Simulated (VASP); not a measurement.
# H2CO2 in VASP: further runs

Runs on H2CO2. Level: PBE. Tasks: single point.

All numbers are computed with VASP 6.6.1; they aren't measurements. Logs are shortened: lines on timing, memory, paths and dates and some standing lists are left out, and cuts for length are marked.

## (1) The cell of the first run

The cell holds a disordered packing, 30 atoms: a = 6.981 Å, b = 6.981 Å, c = 6.981 Å, α = 90.00°, β = 90.00°, γ = 90.00°.

## (2) Single point, PBE

Contents of INCAR:

```
ALGO = Normal ; EDIFF = 1E-6
ENCUT = 520 ; GGA = PE
GGA_COMPAT = False ; ISIF = 2
ISMEAR = -1 ; LASPH = True
LCHARG = True ; LELF = True
LREAL = False ; LVHAR = True
LWAVE = False ; NBANDS = 75
NELM = 120 ; PREC = Accurate
SIGMA = 0.05
```

Contents of KPOINTS:

```
k-points
0
Gamma
  1 1 1
```

Contents of POSCAR:

```
H2CO2
1.0
    6.9809000000      0.0000000000      0.0000000000
    0.0000000000      6.9809000000      0.0000000000
    0.0000000000      0.0000000000      6.9809000000
O C H
12 6 12
Direct
    0.3583348852      0.4910111877      1.0249824521
    0.0269449498      0.4499276598      0.9924508301
    0.4121818104      0.0536320532      0.0494778610
    0.1818103683     -0.1840880116      0.0726983627
    0.7858872065      0.8465670616      0.3037144208
    0.4825165810      0.8391038405      0.4362474753
    0.7213253305      0.5119826956      0.4466472804
    0.9296079302      0.2621581744      0.3482502256
    0.9162715409      0.8676245183      0.7005400450
    0.6736523944      1.0422724864      0.7833660416
    0.1588333882      0.2878282170      0.6616195619
    0.4149608217      0.4099901159      0.5625349167
    0.1806214098      0.4590239081      1.0797031901
    0.2583907519     -0.0348665645      0.1322035841
    0.6285149479      0.9404947786      0.3803807532
    0.8950708361      0.4296150926      0.4085146614
    0.7344038734      0.8814766004      0.7652021946
    0.3031700784      0.2710395508      0.5552006188
    0.4510306694      0.4104341847      1.1094414760
    0.1987852569      0.4221375467      1.2234382386
    0.5188299503      0.0710366858     -0.0705639674
    0.1426893381      0.0457820625      0.2459711499
    0.7278717644      0.7152659399      0.2985861422
    0.6707731095      1.0895013537      0.4102909367
    0.5766448452      0.4181695770      0.4796659457
    0.9890128780      0.5252904353      0.4578492744
    0.9677118996      0.9859043963      0.6829778395
    0.6650431893      0.7404059648      0.8332736467
    0.1785729634      0.4219369995      0.7478405363
    0.3695082296      0.1148705754      0.4911974101
```

Potentials or basis: VASP PAW PBE potentials, release 64 (O, C, H).

On the command line:

```bash
$ cat potpaw_PBE.64/O/POTCAR potpaw_PBE.64/C/POTCAR potpaw_PBE.64/H/POTCAR > POTCAR
$ mpirun -np 1 vasp_gam > vasp.out
```

OUTCAR:

```text
EDIFF = 1E-6
   ENCUT = 520
   GGA = PE
   ISIF = 2
   ISMEAR = -1
   LASPH = True
   LREAL = False
   NELM = 120
   PREC = Accurate

 ion  position               nearest neighbor table
   1  0.358  0.491  0.025-  19 1.04  13 1.32
   2  0.027  0.450  0.992-  13 1.24
   3  0.412  0.054  0.049-  21 1.13  14 1.37
   4  0.182  0.816  0.073-  14 1.24
   5  0.786  0.847  0.304-  23 1.00  15 1.39
   6  0.483  0.839  0.436-  15 1.30
   7  0.721  0.512  0.447-  25 1.23  16 1.37
   8  0.930  0.262  0.348-  16 1.27
   9  0.916  0.868  0.701-  27 0.91  17 1.35
  10  0.674  0.042  0.783-  17 1.21
  11  0.159  0.288  0.662-  29 1.12  18 1.26
  12  0.415  0.410  0.563-  18 1.25  25 1.27
  13  0.181  0.459  0.080-  20 1.04   2 1.24   1 1.32
  14  0.258  0.965  0.132-   4 1.24  22 1.26   3 1.37
  15  0.629  0.940  0.380-  24 1.10   6 1.30   5 1.39
  16  0.895  0.430  0.409-  26 1.00   8 1.27   7 1.37
  17  0.734  0.881  0.765-  28 1.20  10 1.21   9 1.35
  18  0.303  0.271  0.555-  12 1.25  11 1.26  30 1.27
  19  0.451  0.410  0.109-   1 1.04
  20  0.199  0.422  0.223-  13 1.04
  21  0.519  0.071  0.929-   3 1.13
  22  0.143  0.046  0.246-  14 1.26
  23  0.728  0.715  0.299-   5 1.00
  24  0.671  0.090  0.410-  15 1.10
  25  0.577  0.418  0.480-   7 1.23  12 1.27
  26  0.989  0.525  0.458-  16 1.00
  27  0.968  0.986  0.683-   9 0.91
  28  0.665  0.740  0.833-  17 1.20
  29  0.179  0.422  0.748-  11 1.12
  30  0.370  0.115  0.491-  18 1.27

  LATTYP: Found a simple cubic cell.
 ALAT       =     6.9809000000

  Lattice vectors:

 A1 = (   6.9809000000,   0.0000000000,   0.0000000000)
 A2 = (   0.0000000000,   6.9809000000,   0.0000000000)
 A3 = (   0.0000000000,   0.0000000000,   6.9809000000)

Analysis of symmetry for initial positions (statically):
=====================================================================
 Subroutine PRICEL returns:
 Original cell was already a primitive cell.

 Routine SETGRP: Setting up the symmetry group for a
 simple cubic supercell.

 Subroutine GETGRP returns: Found  1 space group operations
 (whereof  1 operations were pure point group operations)
 out of a pool of 48 trial point group operations.

The static configuration has the point symmetry C_1 .

Analysis of symmetry for dynamics (positions and initial velocities):
=====================================================================
 Subroutine PRICEL returns:
 Original cell was already a primitive cell.

 Routine SETGRP: Setting up the symmetry group for a
 simple cubic supercell.

 Subroutine GETGRP returns: Found  1 space group operations
 (whereof  1 operations were pure point group operations)
 out of a pool of 48 trial point group operations.

The dynamic configuration has the point symmetry C_1 .

 Subroutine INISYM returns: Found  1 space group operations
 (whereof  1 operations are pure point group operations),
 and found     1 'primitive' translations

----------------------------------------------------------------------------------------

                                     Primitive cell

  volume of cell :     340.2000

  direct lattice vectors                    reciprocal lattice vectors
     6.980900000  0.000000000  0.000000000     0.143248005  0.000000000  0.000000000
     0.000000000  6.980900000  0.000000000     0.000000000  0.143248005  0.000000000
     0.000000000  0.000000000  6.980900000     0.000000000  0.000000000  0.143248005

  length of vectors
     6.980900000  6.980900000  6.980900000     0.143248005  0.143248005  0.143248005

  position of ions in fractional coordinates (direct lattice)
     0.358334885  0.491011188  0.024982452
     0.026944950  0.449927660  0.992450830
     0.412181810  0.053632053  0.049477861
     0.181810368  0.815911988  0.072698363
     0.785887206  0.846567062  0.303714421
     0.482516581  0.839103841  0.436247475
[... 22 lines left out ...]
     0.178572963  0.421936999  0.747840536
     0.369508230  0.114870575  0.491197410

  ion indices of the primitive-cell ions
   primitive index   ion index
                 1           1
[... 48 lines left out ...]
   TEBEG  =    0.0;   TEEND  =   0.0 temperature during run
   PSTRESS=    0.0 pullay stress
   NELECT =     108.0000    total number of electrons
   NUPDOWN=      -1.0000    fix difference up-down
   EMIN   =  10.00;   EMAX   =-10.00  energy-range for DOS
   EFERMI =   0.00;   METHOD = LEGACY
   ISMEAR =    -1;   SIGMA  =   0.05  broadening in eV -4-tet -1-fermi 0-gaus
   EFERMI_NEDOS =   21; number of points for ismear=-14 and -15
   IALGO  =     38    algorithm
   IMIX   =      4    mixing-type and parameters
     AMIX     =   0.40;   BMIX     =  1.00
     AMIX_MAG =   1.60;   BMIX_MAG =  1.00
  volume/ion in A,a.u.               =      11.34        76.53
  Fermi-wavevector in a.u.,A,eV,Ry     =   1.116790  2.110426 16.969443  1.247219
  Thomas-Fermi vector in A             =   2.253407
   LORBIT       =      0    0 simple, 1 ext, 2 COOP (PROOUT), +10 PAW based schemes
   GGA     = PE    functional components
   LHFCALC =     F    Hartree Fock is set to
   AEXX    =    0.0000 exact exchange contribution
   IVDW    =     0    specifies the selected vdW correction
   LEPSILON=     F    determine dielectric tensor
   LRPA    =     F    only Hartree local field effects (RPA)
 non-spin polarized calculation
  energy-cutoff  :      520.00
  volume of cell :      340.20
 maximum number of plane-waves:      4547
 NGX is ok and might be reduce to    50

 number of electron     108.0000000 magnetization

 Free energy of the ion-electron system (eV)
  ---------------------------------------------------
  ext. energy  EPLUGINS =         0.00000000
  ---------------------------------------------------
  free energy    TOTEN  =      -174.89587302 eV

  energy without entropy =     -174.89587302  energy(sigma->0) =     -174.89587302

 E-fermi :  -0.3579     XC(G=0):  -7.4822

 val. band max:       -1.5963983197   @ k =   0.0000   0.0000   0.0000
 cond. band min:       1.7107065831   @ k =   0.0000   0.0000   0.0000
 fundamental gap:      3.3071049028
 Fermi energy:        -0.3579350877

 k-point     1 :       0.0000    0.0000    0.0000
  band No.  band energies     occupation
      1     -25.1407      2.00000
      2     -24.7421      2.00000
      3     -23.6574      2.00000
      4     -22.9728      2.00000
      5     -22.3301      2.00000
      6     -22.2431      2.00000
[... 58 lines left out ...]
     65       5.3892      0.00000
     66       5.9213      0.00000
 [bands above 66 left out]

------------------------ aborting loop because EDIFF is reached ----------------------------------------

  FORCE on cell =-STRESS in cart. coord.  units (eV):
  Direction    XX          YY          ZZ          XY          YZ          ZX
  --------------------------------------------------------------------------------------
  -------------------------------------------------------------------------------------
  Total       -7.7658852     -2.9072220      1.5556882      1.5721696     -2.9202251      4.2283234
  in kB      -36.5735652    -13.6916102      7.3265396      7.4041588    -13.7528485     19.9133592
  external PRESSURE =     -14.3128786 kB  Pullay stress =       0.0000000 kB

 VOLUME and BASIS-vectors are now :
 -----------------------------------------------------------------------------
  energy-cutoff  :      520.00
  volume of cell :      340.20
      direct lattice vectors                 reciprocal lattice vectors
     6.980900000  0.000000000  0.000000000     0.143248005  0.000000000  0.000000000
     0.000000000  6.980900000  0.000000000     0.000000000  0.143248005  0.000000000
     0.000000000  0.000000000  6.980900000     0.000000000  0.000000000  0.143248005

 POSITION                                       TOTAL-FORCE (eV/Angst)
 -----------------------------------------------------------------------------------
      2.50150      3.42770      0.17440         2.578273     -0.829317     -1.527739
      0.18810      3.14090      6.92820         2.106079      0.738192     -0.493853
      2.87740      0.37440      0.34540         0.015337      1.261056      1.060256
      1.26920      5.69580      0.50750         1.293604      1.248176      0.411258
      5.48620      5.90980      2.12020        -2.487491      1.256931     -0.007537
      3.36840      5.85770      3.04540         2.595289      3.324811     -1.267533
[... 22 lines left out ...]
      1.24660      2.94550      5.22060        -0.949040     -2.545606     -1.356014
      2.57950      0.80190      3.42900        -2.148236      2.240568      0.896435
 -----------------------------------------------------------------------------------
    total drift:                                0.001714      0.002137      0.000427

  FREE ENERGIE OF THE ION-ELECTRON SYSTEM (eV)
  ---------------------------------------------------
  free  energy   TOTEN  =      -174.8958730236 eV

  energy  without entropy=     -174.8958730236  energy(sigma->0) =     -174.89587302
```

Wall time 2.2 min (1 thread of Intel Xeon (Emerald Rapids), shared host); peak memory 0.38 GiB.

Results:

```yaml
Free_energy: -174.8959 eV
Pressure: -1.4 GPa
Largest_force: 6.205 eV/Å
```

Forces in eV/Å, atoms in the order of the input:
```
O    2.578 -0.829 -1.528
O    2.106  0.738 -0.494
O    0.015  1.261  1.060
O    1.294  1.248  0.411
O   -2.487  1.257 -0.008
O    2.595  3.325 -1.268
O    0.404 -2.320 -0.752
O   -0.930  2.495  0.821
O   -2.481 -5.484  0.728
O   -2.354  2.391  0.969
O   -2.222  1.111  2.801
O    1.515  0.755 -1.233
C   -1.471 -0.896  0.238
C   -2.803 -0.233 -1.180
C   -0.398 -3.805  0.788
C   -4.411 -4.278 -0.863
C    2.174 -2.393  1.439
C    3.749 -2.384 -0.648
H   -1.561  1.311 -1.169
H   -1.040 -0.528  2.409
H   -1.246 -1.625  0.632
H    2.936 -0.462 -1.542
H    0.761 -0.201  0.228
H   -0.528  0.118 -0.219
H    0.743  1.118  0.030
H    3.634  2.753  0.880
H    1.515  4.117 -0.617
H    1.010  1.747 -1.454
H   -0.949 -2.546 -1.356
H   -2.148  2.241  0.896
```

Stress tensor (GPa, compression positive):
```
-3.66  0.74  1.99
 0.74 -1.37 -1.38
 1.99 -1.38  0.73
```

Caveat: the k points lie up to 0.90 Å⁻¹ apart, too coarse for converged energies, forces and pressures.

## (3) Single point, PBE

Contents of INCAR:

```
SYSTEM = H2CO2
PREC     = Accurate       ! precision mode
ENCUT    = 520            ! plane-wave cutoff, eV
EDIFF    = 1E-6           ! SCF threshold, eV
ISMEAR   = -1             ! smearing method
SIGMA    = 0.05           ! smearing width, eV
LREAL    = .False.        ! projectors in reciprocal space
LASPH    = .True.         ! aspherical terms in the spheres
NELM     = 120            ! most SCF steps
ALGO     = Normal         ! electronic algorithm
ISIF     = 2              ! what is computed and relaxed
LWAVE    = .False.        ! write WAVECAR
LCHARG   = .False.        ! write CHGCAR
GGA      = PE             ! functional
NBANDS   = 75             ! bands
GGA_COMPAT= .False.
```

Contents of KPOINTS:

```
regular mesh
0
Gamma
  1 1 1
  0 0 0
```

Contents of POSCAR:

```
H2CO2
1.0
    6.9809000000      0.0000000000      0.0000000000
    0.0000000000      6.9809000000      0.0000000000
    0.0000000000      0.0000000000      6.9809000000
O C H
12 6 12
Direct
    0.3616439141      0.5953673595      0.9492472317
    0.0700482746      0.4644816571      1.0432322480
    0.3899640448      0.1433626037      0.0353679325
    0.1880130069     -0.1199129052      0.0501797762
    0.7433138994      0.8374994628      0.3184976149
    0.4479938117      0.9443911244      0.3942758097
    0.7057972468      0.4929307109      0.4184130986
    0.8793135556      0.1951610824      0.4274090733
    0.9325445143      0.8707759744      0.7283158332
    0.6706728359      1.0455958401      0.8032488648
    0.1385494707      0.2536062685      0.7242189403
    0.3522898194      0.4521050294      0.6143333954
    0.2517583693      0.5037889097      1.0622412583
    0.2291251844      0.0483175522      0.0795026429
    0.6059533871      0.9593891905      0.3198441462
    0.8606053661      0.3728745577      0.3746938074
    0.7579824951      0.8913893624      0.8053832600
    0.2770129926      0.2956352333      0.6190605796
    0.3561002163      0.5330688020      0.7640275609
    0.3296136601      0.4958959446      1.2058187340
    0.4855104643      0.0504232979      0.0026500881
    0.1240814222      0.1503960807      0.1486054807
    0.7016430546      0.7304072541      0.3935022705
    0.6259651334      1.0954461459      0.2456130298
    0.6120271025      0.4544256471      0.4975719463
    0.9403658554      0.4598690713      0.2570012463
    0.9397212394      1.0227477832      0.6798693578
    0.7198785257      0.7629245513      0.8627684109
    0.1261155438      0.3710839577      0.8087209386
    0.3259608360      0.1613832027      0.5394719879
```

Potentials or basis: VASP PAW PBE potentials, release 64 (O, C, H).

On the command line:

```bash
$ cat potpaw_PBE.64/O/POTCAR potpaw_PBE.64/C/POTCAR potpaw_PBE.64/H/POTCAR > POTCAR
$ mpirun -np 1 vasp_gam > vasp.out
```

Wall time 68 s (1 thread of Intel Xeon 8481C, shared host); peak memory 0.38 GiB.

The run converged. Its results:

```yaml
Free_energy: -176.7259 eV
Pressure: 3.0 GPa
Largest_force: 5.750 eV/Å
```

Forces in eV/Å, atoms in the order of the input:
```
O    0.719 -1.890 -2.823
O    3.048  0.066 -1.030
O   -0.854  0.509  0.430
O    0.520  1.613  0.228
O    1.426  0.595 -0.806
O   -0.598 -1.008  1.058
O    4.465  0.455 -2.954
O   -0.187  5.520 -1.145
O   -0.702  3.944 -1.133
O    0.025 -0.805  0.423
O   -1.835  0.482  2.054
O    2.588  3.528 -0.136
C   -1.415  1.381  1.945
C   -2.224 -0.239  0.865
C   -1.599  2.325 -0.377
C   -0.768 -2.755  0.296
C    1.658  2.439 -1.352
C    0.724 -5.170 -2.412
H   -0.581  0.843  1.295
H   -1.027 -0.445 -0.322
H    1.180 -0.611 -1.243
H    0.524 -0.492 -0.315
H    0.000 -1.695  0.558
H    0.922 -0.120 -0.481
H   -3.757 -2.248  3.406
H    0.114 -1.307  1.122
H    0.687 -3.119  0.443
H   -1.570 -2.776  1.593
H   -1.587 -0.263  1.074
H    0.104  1.244 -0.262
```

Stress tensor (GPa, compression positive):
```
 4.60  2.47 -3.82
 2.47  0.51 -0.97
-3.82 -0.97  3.96
```

Levels at points of the mesh, in eV from the Fermi level:
```csv
k point,band 52,band 53,band 54,band 55,band 56,band 57
"(0.00, 0.00, 0.00)",-2.25,-1.93,-1.31,1.62,1.77,2.77
```

Caveat: the k points lie up to 0.90 Å⁻¹ apart, too coarse for converged energies, forces and pressures.

## (4) Single point, PBE

Contents of INCAR:

```
SYSTEM = H2CO2
ALGO     = Normal         ! electronic algorithm
EDIFF    = 1E-6           ! SCF threshold, eV
ENCUT    = 520            ! plane-wave cutoff, eV
GGA      = PE             ! functional
GGA_COMPAT= .False.      
ISIF     = 2              ! what is computed and relaxed
ISMEAR   = -1             ! smearing method
LASPH    = .True.         ! aspherical terms in the spheres
LCHARG   = .False.        ! write CHGCAR
LREAL    = .False.        ! projectors in reciprocal space
LWAVE    = .False.        ! write WAVECAR
NBANDS   = 75             ! bands
NELM     = 120            ! most SCF steps
PREC     = Accurate       ! precision mode
SIGMA    = 0.05           ! smearing width, eV
```

Contents of KPOINTS:

```
k-points
0
Gamma
  1 1 1
  0 0 0
```

Contents of POSCAR:

```
H2CO2
1.0
    6.9809000000      0.0000000000      0.0000000000
    0.0000000000      6.9809000000      0.0000000000
    0.0000000000      0.0000000000      6.9809000000
O C H
12 6 12
Direct
    0.3486799696      0.4177684826      1.0528871635
    0.0602071366      0.4341130800      0.8937959289
    0.4101906631      0.0311850907      0.0228337320
    0.1962211176     -0.1979973929      0.0816227134
    0.7772493518      0.8433153318      0.2819407240
    0.4872151155      0.8297927201      0.3890902319
    0.7679525563      0.4829320002      0.4147029753
    0.9104270223      0.2324342134      0.2878711914
    0.9622684754      0.8097523242      0.6763168073
    0.7306507757      1.0053288258      0.7676230858
    0.2296981765      0.2234668882      0.6306350184
    0.4110644759      0.4563881448      0.4803965105
    0.1571717114      0.4623902362      1.0314715868
    0.2641493217     -0.0381039694      0.1027661190
    0.6148204386      0.9292068358      0.3595238436
    0.9178329442      0.3853371342      0.3716712745
    0.8595883052      0.8954289562      0.8127032331
    0.3625893509      0.2830294088      0.5110086092
    0.3917546448      0.5210646192      1.1535618617
    0.0908478849      0.5089888123      1.1464281110
    0.5162514862     -0.0006159664     -0.0740592187
    0.1743901216      0.0906473377      0.1533183400
    0.7977911158      0.7200217737      0.3343838187
    0.6205503588      1.0956180435      0.3420619118
    0.6061396095      0.4300161870      0.3943904081
    1.0481313298      0.4543540231      0.4549413399
    0.9098397055      0.8763769715      0.5610737870
    0.9294646822      0.8438739991      0.9495194029
    0.2218481858      0.3122090275      0.7275852684
    0.4050767093      0.1685742526      0.4129983240
```

On the command line:

```bash
$ cat potpaw_PBE.64/O/POTCAR potpaw_PBE.64/C/POTCAR potpaw_PBE.64/H/POTCAR > POTCAR
$ mpirun -np 1 vasp_gam > vasp.out
```

Run time: 72 s. Hardware: 1 thread of Intel Xeon 8481C, shared host; peak memory 0.38 GiB.

Results (log left out):

```yaml
Free_energy: -176.4511 eV
Pressure: 4.5 GPa
Largest_force: 6.955 eV/Å
```

Forces in eV/Å, atoms in the order of the input:
```
O   -0.304  2.328  1.058
O   -0.237 -0.988 -2.622
O    4.092  2.270 -1.629
O    0.077 -0.599  0.562
O    1.099  3.678 -0.273
O   -5.976 -2.611  2.418
O   -3.494  1.227  0.314
O    1.079 -0.464 -0.546
O   -0.152  0.692 -0.799
O   -1.081  0.404  1.023
O    1.858 -2.531 -2.759
O    0.298 -2.220  0.506
C    2.832 -1.343 -1.550
C   -3.292  0.376 -0.749
C    5.180  2.793 -3.222
C    0.978 -0.768  1.609
C    1.489 -1.218  0.189
C   -0.962  0.911 -1.432
H   -0.534 -1.752 -1.475
H   -1.604  1.974  4.351
H   -0.816 -0.738  0.711
H    0.442 -1.156  0.623
H   -0.432 -2.232  0.653
H    0.500 -1.849  0.393
H    2.014  1.228  0.742
H   -0.943 -0.639 -1.353
H    0.543 -0.576 -0.373
H   -1.229  0.735  0.068
H   -1.453  3.061  3.367
H    0.027  0.009  0.196
```

Stress tensor (GPa, compression positive):
```
 3.87  0.24 -3.17
 0.24  4.07  1.26
-3.17  1.26  5.65
```

Levels at points of the mesh, in eV from the Fermi level:
```tsv
k point	band 52	band 53	band 54	band 55	band 56	band 57
(0.00, 0.00, 0.00)	-1.62	-1.43	-1.19	2.35	3.50	3.60
```

Caveat: the k points lie up to 0.90 Å⁻¹ apart, too coarse for converged energies, forces and pressures.

## (5) Summary

```tsv
cell	pressure (GPa)	largest force (eV/Å)
as given, atomic positions A	-1.4	6.21
as given, atomic positions B	3.0	5.75
as given, atomic positions C	4.5	6.95
```

Alike in all rows: task single point; level PBE; potentials or basis VASP PAW PBE potentials, release 64 (O, C, H); no spin polarisation; k mesh 1 × 1 × 1; cutoff (eV) 520; smearing fermi-dirac 0.05 eV.

Caveats: all runs use coarse meshes.

Absolute energies hang on the potentials; compare differences alone.
